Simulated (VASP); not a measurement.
# Ni (Pm-3m) in VASP: further runs, part 2 of 2

VASP 6.6.1. The steps go on from the part before.

**3. Relaxation of cell and atoms, RPBE**

This run uses another cell than the first one, of 11.81 Å³/atom.

INCAR

```
PREC     = Accurate       # precision mode
ENCUT    = 600            # plane-wave cutoff, eV
EDIFF    = 1E-7           # SCF threshold, eV
ISMEAR   = -1             # smearing method
SIGMA    = 0.1            # smearing width, eV
LREAL    = F              # projectors in reciprocal space
LASPH    = T              # aspherical terms in the spheres
NELM     = 100            # most SCF steps
ALGO     = Normal         # electronic algorithm
ISIF     = 3              # what is computed and relaxed
LWAVE    = F              # write WAVECAR
LCHARG   = F              # write CHGCAR
GGA      = RP             # functional
IBRION   = 2              # ionic algorithm
NSW      = 80             # ionic steps
EDIFFG   = -0.01          # ionic threshold
```

KPOINTS

```
Automatic mesh
0
Gamma
  14 14 14
```

POSCAR

```
Ni
1.0
    2.2775907947      0.0000000000      0.0000000000
    0.0000000000      2.2775907947      0.0000000000
    0.0000000000      0.0000000000      2.2775907947
Ni
1
Direct
    0.0000000000      0.0000000000      0.0000000000
```

Potentials or basis: VASP PAW PBE potentials, release 64 (Ni).

Started as:

```sh
> cat potpaw_PBE.64/Ni/POTCAR > POTCAR
> mpirun -np 1 vasp_std > vasp.out
```

It took 33 s on 1 thread of Intel Xeon 8259CL, shared host; peak memory 0.14 GiB.

It converged, with:

* Free energy: -4.2986 eV
* Relaxed volume: 13.01 Å³/atom
* Relaxed cell: a = 2.352 Å, b = 2.352 Å, c = 2.352 Å, α = 90.00°, β = 90.00°, γ = 90.00°
* Space group after relaxing (to 0.1 Å): Pm-3m (No. 221)
* Energy gained by relaxing: 52.7 meV/atom
* Ionic steps: 3
* Pressure after relaxing: 0.0 GPa
* Band gap on the k mesh: zero (bands 5 and 6 overlap by 1.22 eV)

Step by step:
```
step  energy change (eV)  largest force (eV/Å)  pressure (GPa)  volume (Å³)
   1              0.0000                0.0000           15.58        11.81
   2             -0.0318                0.0000           -7.10        13.89
   3             -0.0527                0.0000           -0.02        13.01
```

Final structure:
```xyz
1
Lattice="2.3519 0.0000 0.0000 0.0000 2.3519 0.0000 0.0000 0.0000 2.3519" Properties=species:S:1:pos:R:3 pbc="T T T"
Ni    0.0000    0.0000    0.0000
```

Levels at points of the mesh, in eV from the Fermi level:
```csv
k point,band 2,band 3,band 4,band 5,band 6,band 7,band 8,band 9
"(0.00, 0.00, 0.00)",-3.12,-3.12,0.04,0.04,0.04,19.17,19.17,19.17
"(0.50, 0.00, 0.00)",-2.71,-0.96,-0.96,-0.89,0.12,3.71,24.17,26.32
"(0.50, 0.50, 0.00)",-2.40,-0.76,-0.76,0.71,5.21,5.21,11.07,11.17
"(0.50, 0.50, 0.50)",-2.78,-2.78,0.77,0.77,11.63,11.63,11.63,13.71
```

Caveat: the PAW data sets were made with another functional, which shifts forces and pressure a little; the run has no spin polarisation.

**4. Single point, RPBE (13.53 Å³/atom)**

This run uses another cell than the first one, of 13.53 Å³/atom.

INCAR

```
ALGO     = Normal         # electronic algorithm
EDIFF    = 1E-6           # SCF threshold, eV
ENCUT    = 520            # plane-wave cutoff, eV
GGA      = RP             # functional
ISIF     = 2              # what is computed and relaxed
ISMEAR   = -1             # smearing method
LASPH    = True           # aspherical terms in the spheres
LCHARG   = False          # write CHGCAR
LREAL    = False          # projectors in reciprocal space
LWAVE    = False          # write WAVECAR
NBANDS   = 11             # bands
NELM     = 100            # most SCF steps
PREC     = Accurate       # precision mode
SIGMA    = 0.1            # smearing width, eV
```

KPOINTS

```
k-points
0
Gamma
  22 22 22
```

POSCAR

```
Ni
1.0
    2.3828464560      0.0000000000      0.0000000000
    0.0000000000      2.3828464560      0.0000000000
    0.0000000000      0.0000000000      2.3828464560
Ni
1
Direct
    0.0000000000      0.0000000000      0.0000000000
```

Started as:

```sh
> cat potpaw_PBE.64/Ni/POTCAR > POTCAR
> mpirun -np 1 vasp_std > vasp.out
```

Wall time 40 s (1 thread of Intel Xeon 8259CL, shared host); peak memory 0.16 GiB.

The run converged. Its results:

```yaml
Free_energy: -4.2927 eV
Pressure: -4.5 GPa
Band_gap_on_the_k_mesh: zero (bands 5 and 6 overlap by 1.12 eV)
```

Levels at points of the mesh, in eV from the Fermi level:
| k point | band 2 | band 3 | band 4 | band 5 | band 6 | band 7 | band 8 | band 9 |
| --- | --- | --- | --- | --- | --- | --- | --- | --- |
| (0.00, 0.00, 0.00) | -2.96 | -2.96 | 0.03 | 0.03 | 0.03 | 18.72 | 18.72 | 18.72 |
| (0.50, 0.00, 0.00) | -2.57 | -0.91 | -0.91 | -0.78 | 0.11 | 3.53 | 23.79 | 25.61 |
| (0.50, 0.50, 0.00) | -2.29 | -0.72 | -0.72 | 0.67 | 5.12 | 5.12 | 10.59 | 10.95 |
| (0.50, 0.50, 0.50) | -2.63 | -2.63 | 0.72 | 0.72 | 11.29 | 11.29 | 11.29 | 13.59 |

Caveat: the cell stands under tension; the PAW data sets were made with another functional, which shifts forces and pressure a little; the run has no spin polarisation. Spin polarisation is off, so any magnetic state and its effect on volume and gap are missing.

**5. Single point, RPBE (14.57 Å³/atom)**

This run uses another cell than the first one, of 14.57 Å³/atom.

INCAR

```
  ALGO = Normal
  EDIFF = 1E-6
  ENCUT = 520
  GGA = RP
  ISIF = 2
  ISMEAR = -1
  LASPH = True
  LCHARG = False
  LREAL = False
  LWAVE = False
  NBANDS = 11
  NELM = 80
  PREC = Accurate
  SIGMA = 0.1
```

KPOINTS is that of step 4.

POSCAR

```
Ni
1.0
    2.4424421511      0.0000000000      0.0000000000
    0.0000000000      2.4424421511      0.0000000000
    0.0000000000      0.0000000000      2.4424421511
Ni
1
Direct
    0.0000000000      0.0000000000      0.0000000000
```

Started as:

```sh
> cat potpaw_PBE.64/Ni/POTCAR > POTCAR
> mpirun -np 1 vasp_std > vasp.out
```

Run time: 40 s. Hardware: 1 thread of Intel Xeon 8259CL, shared host; peak memory 0.17 GiB.

It converged, with:

```
Free energy            : -4.2406 eV
Pressure               : -10.9 GPa
Band gap on the k mesh : zero (bands 5 and 6 overlap by 1.00 eV)
```

Levels at points of the mesh, in eV from the Fermi level:
| k point | band 2 | band 3 | band 4 | band 5 | band 6 | band 7 | band 8 | band 9 |
| --- | --- | --- | --- | --- | --- | --- | --- | --- |
| (0.00, 0.00, 0.00) | -2.67 | -2.67 | 0.01 | 0.01 | 0.01 | 17.88 | 17.88 | 17.88 |
| (0.50, 0.00, 0.00) | -2.32 | -0.82 | -0.82 | -0.58 | 0.09 | 3.20 | 23.09 | 24.29 |
| (0.50, 0.50, 0.00) | -2.09 | -0.65 | -0.65 | 0.59 | 4.95 | 4.95 | 9.74 | 10.54 |
| (0.50, 0.50, 0.50) | -2.35 | -2.35 | 0.63 | 0.63 | 10.69 | 10.69 | 10.69 | 13.35 |

Caveat: the cell stands under tension; the PAW data sets were made with another functional, which shifts forces and pressure a little; the run has no spin polarisation. Spin polarisation is off, so any magnetic state and its effect on volume and gap are missing.

**6. Single point, RPBE, collinear spin, antiferromagnetic start**

This run uses another cell than the first one: it holds 2 atoms, not 1.

INCAR

```
SYSTEM = Ni
PREC     = Accurate       ! precision mode
ENCUT    = 520            ! plane-wave cutoff, eV
EDIFF    = 1E-6           ! SCF threshold, eV
ISMEAR   = -1             ! smearing method
SIGMA    = 0.05           ! smearing width, eV
LREAL    = .False.        ! projectors in reciprocal space
LASPH    = .True.         ! aspherical terms in the spheres
NELM     = 150            ! most SCF steps
ALGO     = Normal         ! electronic algorithm
ISIF     = 2              ! what is computed and relaxed
LWAVE    = .False.        ! write WAVECAR
LCHARG   = .False.        ! write CHGCAR
ISPIN    = 2              ! spin polarisation
MAGMOM   = 0.8 -0.8       ! initial moments
LORBIT   = 11             ! projections on sites
LMAXMIX  = 4              ! l up to which the mixer works
GGA      = RP             ! functional
NBANDS   = 21             ! bands
```

KPOINTS

```
Automatic mesh
0
Gamma
  12 12 12
  0 0 0
```

POSCAR

```
Ni
1.0
    0.0000000000      2.3492709365      2.3492709365
    2.3492709365      0.0000000000      2.3492709365
    2.3492709365      2.3492709365      0.0000000000
Ni
2
Direct
    0.0000000000      0.0000000000      0.0000000000
    0.5000000000      0.5000000000      0.5000000000
```

Potentials or basis: VASP PAW PBE potentials, release 64 (Ni).

Started as:

```sh
> cat potpaw_PBE.64/Ni/POTCAR > POTCAR
> mpirun -np 1 vasp_std > vasp.out
```

It took 64 s on 1 thread of Intel Xeon 6975P-C (Granite Rapids), shared host; peak memory 0.2 GiB.

It converged, with:

```
Free energy                                           : -8.5385 eV
Pressure                                              : 0.1 GPa
Band gap on the k mesh                                : zero (filled and empty bands overlap)
Net moment                                            : 0.00 μB per cell
Valence electrons inside the program's atomic spheres : Ni 9.21
```

Levels at points of the mesh, in eV from the Fermi level:
Spin up:
```csv
k point,band 7,band 8,band 9,band 10,band 11,band 12,band 13,band 14
"(0.00, 0.00, 0.00)",0.06,0.06,0.06,0.79,0.79,11.68,11.68,11.68
"(0.50, 0.00, 0.00)",-0.98,-0.98,-0.98,-0.98,0.23,0.23,12.68,12.68
"(0.50, 0.50, 0.00)",-0.89,-0.74,-0.74,0.15,0.74,3.74,5.23,5.23
```
Spin down:
```
           k point  band 6  band 7  band 8  band 9  band 10  band 11  band 12  band 13  band 14  band 15
(0.00, 0.00, 0.00)   -2.78    0.06    0.06    0.06     0.79     0.79    11.68    11.68    11.68    13.73
(0.50, 0.00, 0.00)   -1.75   -0.98   -0.98   -0.98    -0.98     0.23     0.23    12.68    12.68    12.68
(0.50, 0.50, 0.00)   -0.94   -0.89   -0.74   -0.74     0.15     0.74     3.74     5.23     5.23    11.13
```

Caveat: the PAW data sets were made with another functional, which shifts forces and pressure a little.

**7. The runs side by side**

| task | spin | cell | k mesh | cutoff (eV) | smearing | gap on the mesh (eV) | pressure (GPa) |
| --- | --- | --- | --- | --- | --- | --- | --- |
| single point | off | a = 2.287 Å, 1 atom, atomic positions A | 22 × 22 × 22 | 520 | fermi-dirac 0.1 eV | none | 13.1 |
| relaxation of cell and atoms | off | relaxed from a = 2.278 Å, 1 atom, atomic positions A | 14 × 14 × 14 | 600 | fermi-dirac 0.1 eV | none | 0.0 |
| single point | off | a = 2.383 Å, 1 atom, atomic positions A | 22 × 22 × 22 | 520 | fermi-dirac 0.1 eV | none | -4.5 |
| single point | off | a = 2.442 Å, 1 atom, atomic positions A | 22 × 22 × 22 | 520 | fermi-dirac 0.1 eV | none | -10.9 |
| single point | collinear, antiferromagnetic start | a = 3.322 Å, angles 60.0°, 2 atoms, atomic positions B | 12 × 12 × 12 | 520 | fermi-dirac 0.05 eV | none | 0.1 |

Alike in all rows: level RPBE; potentials or basis VASP PAW PBE potentials, release 64 (Ni).

Caveats: the PAW data sets were made with another functional, which shifts forces and pressure a little; the cell stands under tension (at least some runs); the cell stands under pressure (at least some runs).

Total energies depend on the potentials used, so only differences within one code and one set of settings carry meaning.
